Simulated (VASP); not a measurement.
# Hf3H4 (P6/mmm) in VASP: notebook

The runs below take Hf3H4 through single point, with PBE.

Everything below comes from runs of VASP 6.6.1. Logs are shortened: lines on timing, memory, paths and dates and some standing lists are left out, and cuts for length are marked.

## Step 1: The cell of the first run

It takes space group P6/mmm (No. 191, hexagonal). The conventional cell has a = 5.797 Å, b = 5.797 Å, c = 3.770 Å, α = 90.00°, β = 90.00°, γ = 120.00°. Hf (site symmetry mmm) has 2 H at 1.88 Å within 2.5 Å. Within 2.5 Å of H (site symmetry mmm) lie 2 Hf at 1.88 Å. H (site symmetry 6/mmm) has 6 Hf at 2.90 Å and 14 H at 3.46 to 3.77 Å within 3.8 Å.

The cell was generated, and may not be a known phase.

## Step 2: Single point, PBE

Input file INCAR:

```
PREC = Accurate
ENCUT = 500
EDIFF = 1E-6
ISMEAR = 0
SIGMA = 0.2
LREAL = F
LASPH = T
NELM = 120
ALGO = Normal
ISIF = 2
LWAVE = F
LCHARG = T
GGA = PE
LELF = T
LVHAR = T
NBANDS = 26
GGA_COMPAT = F
```

Input file KPOINTS:

```
Automatic mesh
0
Gamma
  4 4 3
```

Input file POSCAR:

```
Hf3H4
1.0
    5.7970675238      0.0000000034      0.0000000000
   -2.8985337649      5.0204077413      0.0000000000
    0.0000000000      0.0000000000      3.7698190269
Hf H
3 4
Direct
    0.5000000000      0.0000000000      0.5000000000
    0.0000000000      0.5000000000      0.5000000000
    0.5000000000      0.5000000000      0.5000000000
    0.5000000000      0.0000000000      0.0000000000
    0.0000000000      0.5000000000      0.0000000000
    0.5000000000      0.5000000000      0.0000000000
    0.0000000000      0.0000000000      0.5000000000
```

Potentials or basis: VASP PAW PBE potentials, release 64 (Hf_pv, H).

Started as:

```console
cat potpaw_PBE.64/Hf_pv/POTCAR potpaw_PBE.64/H/POTCAR > POTCAR
mpirun -np 1 vasp_std > vasp.out
```

OUTCAR:

```text
PREC = Accurate
   ENCUT = 500
   EDIFF = 1E-6
   ISMEAR = 0
   LREAL = F
   LASPH = T
   NELM = 120
   ISIF = 2
   GGA = PE

 ion  position               nearest neighbor table
   1  0.500  0.000  0.500-   4 1.88   4 1.88   2 2.90   2 2.90   3 2.90   3 2.90
   2  0.000  0.500  0.500-   5 1.88   5 1.88   1 2.90   1 2.90   3 2.90   3 2.90
   3  0.500  0.500  0.500-   6 1.88   6 1.88   1 2.90   1 2.90   2 2.90   2 2.90
   4  0.500  0.000  0.000-   1 1.88   1 1.88
   5  0.000  0.500  0.000-   2 1.88   2 1.88
   6  0.500  0.500  0.000-   3 1.88   3 1.88
   7  0.000  0.000  0.500-

  LATTYP: Found a hexagonal cell.
 ALAT       =     5.7970675238
 C/A-ratio  =     0.6502975878

  Lattice vectors:

 A1 = (   5.7970675238,   0.0000000034,   0.0000000000)
 A2 = (  -2.8985337649,   5.0204077413,   0.0000000000)
 A3 = (   0.0000000000,   0.0000000000,   3.7698190269)

Analysis of symmetry for initial positions (statically):
=====================================================================
 Subroutine PRICEL returns:
 Original cell was already a primitive cell.

 Routine SETGRP: Setting up the symmetry group for a
 hexagonal supercell.

 Subroutine GETGRP returns: Found 24 space group operations
 (whereof 24 operations were pure point group operations)
 out of a pool of 24 trial point group operations.

The static configuration has the point symmetry D_6h.

Analysis of symmetry for dynamics (positions and initial velocities):
=====================================================================
 Subroutine PRICEL returns:
 Original cell was already a primitive cell.

 Routine SETGRP: Setting up the symmetry group for a
 hexagonal supercell.

 Subroutine GETGRP returns: Found 24 space group operations
 (whereof 24 operations were pure point group operations)
 out of a pool of 24 trial point group operations.

The dynamic configuration has the point symmetry D_6h.

 Subroutine INISYM returns: Found 24 space group operations
 (whereof 24 operations are pure point group operations),
 and found     1 'primitive' translations

----------------------------------------------------------------------------------------

                                     Primitive cell

  volume of cell :     109.7155

  direct lattice vectors                    reciprocal lattice vectors
     5.797067524  0.000000003  0.000000000     0.172501009  0.099593504  0.000000000
    -2.898533765  5.020407741  0.000000000    -0.000000000  0.199187009  0.000000000
     0.000000000  0.000000000  3.769819027     0.000000000  0.000000000  0.265264723

  length of vectors
     5.797067524  5.797067524  3.769819027     0.199187009  0.199187009  0.265264723

  position of ions in fractional coordinates (direct lattice)
     0.500000000  0.000000000  0.500000000
     1.000000000  0.500000000  0.500000000
     0.500000000  0.500000000  0.500000000
     0.500000000  0.000000000  0.000000000
     1.000000000  0.500000000  0.000000000
     0.500000000  0.500000000  0.000000000
     0.000000000  0.000000000  0.500000000

  ion indices of the primitive-cell ions
   primitive index   ion index
                 1           1
                 2           2
                 3           3
                 4           4
                 5           5
                 6           6
                 7           7

----------------------------------------------------------------------------------------

 KPOINTS: Automatic mesh

Automatic generation of k-mesh.
 Grid dimensions read from file:
 generate k-points for:    4    4    3

 Generating k-lattice:

  Cartesian coordinates                     Fractional coordinates (reciprocal lattice)
     0.043125252  0.024898376  0.000000000     0.250000000 -0.000000000  0.000000000
    -0.000000000  0.049796752  0.000000000     0.000000000  0.250000000  0.000000000
     0.000000000  0.000000000  0.088421574     0.000000000  0.000000000  0.333333333

  Length of vectors
     0.049796752  0.049796752  0.088421574

  Shift w.r.t. Gamma in fractional coordinates (k-lattice)
     0.000000000  0.000000000  0.000000000

 Subroutine IBZKPT returns following result:
 ===========================================

 Found      8 irreducible k-points:

 Following reciprocal coordinates:
            Coordinates               Weight
  0.000000  0.000000  0.000000      1.000000
  0.250000  0.000000  0.000000      6.000000
  0.500000  0.000000  0.000000      3.000000
  0.250000  0.250000  0.000000      6.000000
  0.000000  0.000000  0.333333      2.000000
  0.250000  0.000000  0.333333     12.000000
  0.500000  0.000000  0.333333      6.000000
  0.250000  0.250000  0.333333     12.000000
   k-points           NKPTS =      8   k-points in BZ     NKDIM =      8   number of bands    NBANDS=     26
   number of dos      NEDOS =    301   number of ions     NIONS =      7
   total plane-waves  NPLWV =  49392
   dimension x,y,z NGX =    42 NGY =   42 NGZ =   28
[... 55 lines left out ...]
  ---------------------------------------------------
  ext. energy  EPLUGINS =         0.00000000
  ---------------------------------------------------
  free energy    TOTEN  =       -38.48715180 eV

  energy without entropy =      -38.39336637  energy(sigma->0) =      -38.44025908

 E-fermi :   2.0251     XC(G=0):  -9.3697

 val. band max:        1.9758411072   @ k =   0.2500   0.2500   0.3333
 cond. band min:       2.1283682374   @ k =   0.5000   0.0000   0.0000
 fundamental gap:      0.1525271301
 Fermi energy:         2.0250869221

 k-point     1 :       0.0000    0.0000    0.0000
  band No.  band energies     occupation
      1     -29.2885      2.00000
      2     -28.9962      2.00000
      3     -28.9962      2.00000
      4     -28.6615      2.00000
      5     -28.5103      2.00000
      6     -28.5103      2.00000
[... 18 lines left out ...]
     25       6.1546      0.00000
     26       6.5885      0.00000

 k-point     2 :       0.2500    0.0000    0.0000
  band No.  band energies     occupation
      1     -29.1724      2.00000
      2     -28.9611      2.00000
      3     -28.9083      2.00000
      4     -28.6425      2.00000
      5     -28.5298      2.00000
      6     -28.5104      2.00000
[... 18 lines left out ...]
     25       6.0593      0.00000
     26       6.0906      0.00000

 k-point     3 :       0.5000    0.0000    0.0000
  band No.  band energies     occupation
      1     -29.0850      2.00000
      2     -28.7403      2.00000
      3     -28.7315      2.00000
      4     -28.6488      2.00000
      5     -28.6115      2.00000
      6     -28.5864      2.00000
[... 18 lines left out ...]
     25       5.1104      0.00000
     26       6.1684      0.00000

 k-point     4 :       0.2500    0.2500    0.0000
  band No.  band energies     occupation
      1     -29.0027      2.00000
      2     -28.9324      2.00000
      3     -28.7016      2.00000
      4     -28.6738      2.00000
      5     -28.6116      2.00000
      6     -28.5612      2.00000
[... 18 lines left out ...]
     25       5.6469      0.00000
     26       5.8575      0.00000

 k-point     5 :       0.0000    0.0000    0.3333
  band No.  band energies     occupation
      1     -29.2810      2.00000
      2     -28.9904      2.00000
      3     -28.9904      2.00000
      4     -28.7599      2.00000
      5     -28.5976      2.00000
      6     -28.5976      2.00000
[... 18 lines left out ...]
     25       6.0216      0.00000
     26       6.2364      0.00000

 k-point     6 :       0.2500    0.0000    0.3333
  band No.  band energies     occupation
      1     -29.1654      2.00000
      2     -28.9554      2.00000
      3     -28.9029      2.00000
      4     -28.7395      2.00000
      5     -28.6186      2.00000
      6     -28.5977      2.00000
[... 18 lines left out ...]
     25       5.6589      0.00000
     26       6.6287      0.00000

 k-point     7 :       0.5000    0.0000    0.3333
  band No.  band energies     occupation
      1     -29.0787      2.00000
      2     -28.7350      2.00000
      3     -28.7268      2.00000
      4     -28.7063      2.00000
      5     -28.6523      2.00000
      6     -28.6444      2.00000
[... 18 lines left out ...]
     25       5.2602      0.00000
     26       6.3863      0.00000

 k-point     8 :       0.2500    0.2500    0.3333
  band No.  band energies     occupation
      1     -28.9964      2.00000
      2     -28.9268      2.00000
      3     -28.7064      2.00000
      4     -28.6968      2.00000
      5     -28.6690      2.00000
      6     -28.6522      2.00000
[... 18 lines left out ...]
     25       5.7906      0.00000
     26       5.8006      0.00000

------------------------ aborting loop because EDIFF is reached ----------------------------------------

  FORCE on cell =-STRESS in cart. coord.  units (eV):
  Direction    XX          YY          ZZ          XY          YZ          ZX
  --------------------------------------------------------------------------------------
  -------------------------------------------------------------------------------------
  Total       -0.0090755     -0.0090755     -0.0132163      0.0000000      0.0000000     -0.0000000
  in kB       -0.1325301     -0.1325301     -0.1929974      0.0000000      0.0000000     -0.0000000
  external PRESSURE =      -0.1526859 kB  Pullay stress =       0.0000000 kB

 VOLUME and BASIS-vectors are now :
 -----------------------------------------------------------------------------
  energy-cutoff  :      500.00
  volume of cell :      109.72
      direct lattice vectors                 reciprocal lattice vectors
     5.797067524  0.000000003  0.000000000     0.172501009  0.099593504  0.000000000
    -2.898533765  5.020407741  0.000000000    -0.000000000  0.199187009  0.000000000
     0.000000000  0.000000000  3.769819027     0.000000000  0.000000000  0.265264723

 POSITION                                       TOTAL-FORCE (eV/Angst)
 -----------------------------------------------------------------------------------
      2.89853      0.00000      1.88491        -0.000000      0.000000      0.000000
     -1.44927      2.51020      1.88491         0.000000      0.000000      0.000000
      1.44927      2.51020      1.88491         0.000000      0.000000      0.000000
      2.89853      0.00000      0.00000         0.000000      0.000000      0.000000
     -1.44927      2.51020      0.00000         0.000000      0.000000      0.000000
      1.44927      2.51020      0.00000         0.000000      0.000000      0.000000
      0.00000      0.00000      1.88491         0.000000      0.000000      0.000000
 -----------------------------------------------------------------------------------
    total drift:                                0.000000     -0.000000      0.000000

  FREE ENERGIE OF THE ION-ELECTRON SYSTEM (eV)
  ---------------------------------------------------
  free  energy   TOTEN  =       -38.4871517989 eV

  energy  without entropy=      -38.3933663707  energy(sigma->0) =      -38.44025908
```

Run time: 31 s. Hardware: 1 thread of Intel Xeon 8481C, shared host; peak memory 0.22 GiB.

What came out:

```yaml
Free_energy: -38.4872 eV
Pressure: 0.0 GPa
Band_gap_on_the_k_mesh: zero (bands 17 and 18 overlap by 0.51 eV)
```

Caveat: the k points lie up to 0.56 Å⁻¹ apart, too coarse for converged energies and pressures of a metal; spin-orbit coupling is left out, which moves the levels of the heavy elements.

## Step 3: Single point, PBE

This run uses another cell than the first one, of 14.59 Å³/atom.

Input file INCAR:

```
SYSTEM = Hf3H4
PREC = Accurate ; ENCUT = 500
EDIFF = 1E-6 ; ISMEAR = 0
SIGMA = 0.2 ; LREAL = .FALSE.
LASPH = .TRUE. ; NELM = 120
ALGO = Normal ; ISIF = 2
LWAVE = .FALSE. ; LCHARG = .FALSE.
GGA = PE ; NBANDS = 26
GGA_COMPAT = .FALSE.
```

Input file KPOINTS:

```
Automatic mesh
0
G
  4 4 4
  0 0 0
```

Input file POSCAR:

```
Hf3H4
1.0
    6.3500907479      0.0000000000      0.0000000000
   -3.1750453739      5.4993399040      0.0000000000
    0.0000000000      0.0000000000      2.9245947915
Hf H
3 4
Direct
    0.5000000000      0.0000000000      0.0000000000
    0.0000000000      0.5000000000      0.0000000000
    0.5000000000      0.5000000000      0.0000000000
    0.3333333333      0.6666666667      0.0000000000
    0.6666666667      0.3333333333      0.0000000000
    0.0000000000      0.0000000000      0.0000000000
    0.0000000000      0.0000000000      0.5000000000
```

Potentials or basis: VASP PAW PBE potentials, release 64 (Hf_pv, H).

Started as:

```console
cat potpaw_PBE.64/Hf_pv/POTCAR potpaw_PBE.64/H/POTCAR > POTCAR
mpirun -np 1 vasp_std > vasp.out
```

It took 26 s on 1 thread of Intel Xeon 8481C, shared host; peak memory 0.22 GiB.

It converged, with:

```yaml
Free_energy: -37.6234 eV
Pressure: 0.2 GPa
Band_gap_on_the_k_mesh: zero (bands 17 and 18 overlap by 0.50 eV)
```

Stress tensor (GPa, compression positive):
```
 0.32  0.00  0.00
 0.00  0.32  0.00
 0.00  0.00 -0.15
```

Levels at points of the mesh, in eV from the Fermi level:
```tsv
k point	band 14	band 15	band 16	band 17	band 18	band 19	band 20	band 21
(0.00, 0.00, 0.00)	-2.60	-2.60	-0.76	-0.76	0.46	0.69	0.69	2.80
(0.50, 0.00, 0.00)	-2.47	-2.06	-0.92	-0.25	0.11	0.20	1.15	2.70
(0.00, 0.00, 0.50)	-2.44	-1.34	-1.34	-0.34	-0.34	1.06	1.69	2.18
(0.50, 0.00, 0.50)	-2.20	-1.31	-0.51	0.05	0.19	0.21	1.20	1.44
```

Caveat: the k points lie up to 0.54 Å⁻¹ apart, too coarse for converged energies and pressures of a metal; spin-orbit coupling is left out, which moves the levels of the heavy elements.

## Step 4: Single point, PBE

This run uses another cell than the first one, of 11.71 Å³/atom.

Input file INCAR:

```
SYSTEM = Hf3H4
PREC = Accurate ; ENCUT = 500
EDIFF = 1E-6 ; ISMEAR = 0
SIGMA = 0.2 ; LREAL = .FALSE.
LASPH = .TRUE. ; NELM = 120
ALGO = Normal ; ISIF = 2
LWAVE = .FALSE. ; LCHARG = .TRUE.
GGA = PE ; LELF = .TRUE.
LVHAR = .TRUE. ; NBANDS = 26
GGA_COMPAT = .FALSE.
```

Input file KPOINTS:

```
regular mesh
0
G
  5 5 3
  0 0 0
```

Input file POSCAR:

```
Hf3H4
1.0
    4.4241255173      0.0000000000      0.0000000000
   -2.2120627587      3.8314050875      0.0000000000
    0.0000000000      0.0000000000      4.8362798279
Hf H
3 4
Direct
    0.3333333333      0.6666666667      0.5000000000
    0.6666666667      0.3333333333      0.5000000000
    0.0000000000      0.0000000000      0.0000000000
    0.0000000000      0.0000000000      0.3818779319
    0.0000000000      0.0000000000      0.6181220681
    0.3333333333      0.6666666667      0.0000000000
    0.6666666667      0.3333333333      0.0000000000
```

Started as:

```console
cat potpaw_PBE.64/Hf_pv/POTCAR potpaw_PBE.64/H/POTCAR > POTCAR
mpirun -np 1 vasp_std > vasp.out
```

Run time: 24 s. Hardware: 1 thread of Intel Xeon (Emerald Rapids), shared host; peak memory 0.19 GiB.

It converged, with:

```yaml
Free_energy: -38.6318 eV
Pressure: -0.6 GPa
Largest_force: 0.008 eV/Å
Band_gap_on_the_k_mesh: zero (bands 17 and 18 overlap by 0.02 eV)
```

Forces in eV/Å, atoms in the order of the input:
```
Hf   0.000  0.000  0.000
Hf   0.000  0.000  0.000
Hf   0.000  0.000  0.000
H    0.000  0.000  0.008
H    0.000  0.000 -0.008
H    0.000  0.000  0.000
H    0.000  0.000  0.000
```

Levels at points of the mesh, in eV from the Fermi level:
```tsv
k point	band 15	band 16	band 17	band 18	band 19	band 20
(0.00, 0.00, 0.00)	-0.10	-0.05	-0.05	0.07	0.07	0.33
```

Caveat: the k points lie up to 0.43 Å⁻¹ apart; spin-orbit coupling is left out, which moves the levels of the heavy elements.

## Step 5: Single point, PBE

This run uses another cell than the first one, of 12.29 Å³/atom.

Input file INCAR:

```
SYSTEM = Hf3H4
PREC = Accurate ; ENCUT = 500
EDIFF = 1E-6 ; ISMEAR = 0
SIGMA = 0.2 ; LREAL = .False.
LASPH = .True. ; NELM = 120
ALGO = Normal ; ISIF = 2
LWAVE = .False. ; LCHARG = .False.
GGA = PE ; NBANDS = 26
GGA_COMPAT = .False.
```

Input file KPOINTS:

```
regular mesh
0
Gamma
  5 5 2
  0 0 0
```

Input file POSCAR:

```
Hf3H4
1.0
    3.2721833995      0.0000000000      0.0000000000
   -1.6360916998      2.8337939498      0.0000000000
    0.0000000000      0.0000000000      9.2775492616
Hf H
3 4
Direct
    0.0000000000      0.0000000000      0.1849980924
    0.0000000000      0.0000000000      0.8150019076
    0.0000000000      0.0000000000      0.5000000000
    0.3333333333      0.6666666667      0.8726091439
    0.6666666667      0.3333333333      0.8726091439
    0.6666666667      0.3333333333      0.1273908561
    0.3333333333      0.6666666667      0.1273908561
```

Started as:

```console
cat potpaw_PBE.64/Hf_pv/POTCAR potpaw_PBE.64/H/POTCAR > POTCAR
mpirun -np 1 vasp_std > vasp.out
```

Run time: 43 s. Hardware: 1 thread of Intel Xeon 8481C, shared host; peak memory 0.18 GiB.

The run converged. Its results:

- Free energy: -43.5903 eV
- Pressure: -0.4 GPa
- Largest force: 0.051 eV/Å
- Band gap on the k mesh: zero (bands 17 and 18 overlap by 0.52 eV)

Forces in eV/Å, atoms in the order of the input:
```
Hf   0.000  0.000  0.051
Hf   0.000  0.000 -0.051
Hf   0.000  0.000  0.000
H    0.000  0.000  0.007
H    0.000  0.000  0.007
H    0.000  0.000 -0.007
H    0.000  0.000 -0.007
```

Stress tensor (GPa, compression positive):
```
-0.48  0.00  0.00
 0.00 -0.48  0.00
 0.00  0.00 -0.10
```

Levels at points of the mesh, in eV from the Fermi level:
```tsv
k point	band 13	band 14	band 15	band 16	band 17	band 18	band 19	band 20	band 21	band 22
(0.00, 0.00, 0.00)	-1.80	-0.93	-0.70	0.39	0.39	0.50	0.63	0.63	1.24	1.85
(0.00, 0.00, 0.50)	-1.60	-1.08	-0.95	0.43	0.43	0.50	0.58	0.58	1.24	1.86
```

Caveat: the k points lie up to 0.44 Å⁻¹ apart, too coarse for converged energies and pressures of a metal; spin-orbit coupling is left out, which moves the levels of the heavy elements.

## Step 6: Summary

| cell | k mesh | gap on the mesh (eV) | pressure (GPa) | largest force (eV/Å) |
| --- | --- | --- | --- | --- |
| a = 5.797, b = 5.797, c = 3.770 Å, angles 90.0, 90.0, 120.0°, 7 atoms, atomic positions A | 4 × 4 × 3 | none | 0.0 | - |
| a = 6.350, b = 6.350, c = 2.925 Å, angles 90.0, 90.0, 120.0°, 7 atoms, atomic positions B | 4 × 4 × 4 | none | 0.2 | - |
| a = 4.424, b = 4.424, c = 4.836 Å, angles 90.0, 90.0, 120.0°, 7 atoms, atomic positions C | 5 × 5 × 3 | none | -0.6 | 0.01 |
| a = 3.272, b = 3.272, c = 9.278 Å, angles 90.0, 90.0, 120.0°, 7 atoms, atomic positions D | 5 × 5 × 2 | none | -0.4 | 0.05 |

Alike in all rows: task single point; level PBE; potentials or basis VASP PAW PBE potentials, release 64 (Hf_pv, H); no spin polarisation; cutoff (eV) 500; smearing gaussian 0.2 eV.

Caveats: all runs use coarse meshes; spin-orbit coupling is left out, which moves the levels of the heavy elements.

Total energies depend on the potentials used, so only differences within one code and one set of settings carry meaning.

The gap in the log of VASP goes by the Fermi energy; the results here count the filled bands.